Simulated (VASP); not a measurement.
Here is a VASP 6.6.1 calculation.

File INCAR:

```
PREC = Accurate
ENCUT = 520
EDIFF = 1E-6
ISMEAR = 0
SIGMA = 0.1
LREAL = False
LASPH = True
NELM = 60
ALGO = Fast
ISIF = 2
LWAVE = False
LCHARG = True
GGA = PE
LELF = True
LVHAR = True
NBANDS = 22
```

File KPOINTS:

```
Automatic mesh
0
Gamma
  15 15 8
```

POSCAR

```
Rh
1.0
    2.7309790422      0.0000000000      0.0000000000
   -1.3654895211      2.3650972278      0.0000000000
    0.0000000000      0.0000000000      4.4284890000
Rh
2
Direct
    0.7459445947      0.4918891795      0.7500000000
    0.3333333300      0.6666666700      0.2500000000
```

Potentials or basis: VASP PAW PBE potentials, release 64 (Rh_pv).

Command:

```console
$ cat potpaw_PBE.64/Rh_pv/POTCAR > POTCAR
$ mpirun -np 1 vasp_std > vasp.out
```

Problem. Estimate the pressure.

Solution. -0.4 GPa.

Problem. Predict the band gap on the k mesh.

Solution. Zero (bands 15 and 16 overlap by 2.05 eV).

Forces in eV/Å, atoms in the order of the input:
```
Rh   0.000 -0.916  0.000
Rh   0.000  0.916  0.000
```

Caveat: the cell differs from its parent crystal (one atom moved); the stress differs along the axes, from -5 to 5 GPa.

A run of the PBE single point behind this (2 atoms in its input) took 4.7 min on one MPI rank of AMD EPYC 7R43 (Zen 3). The host was shared, so the time is rough.
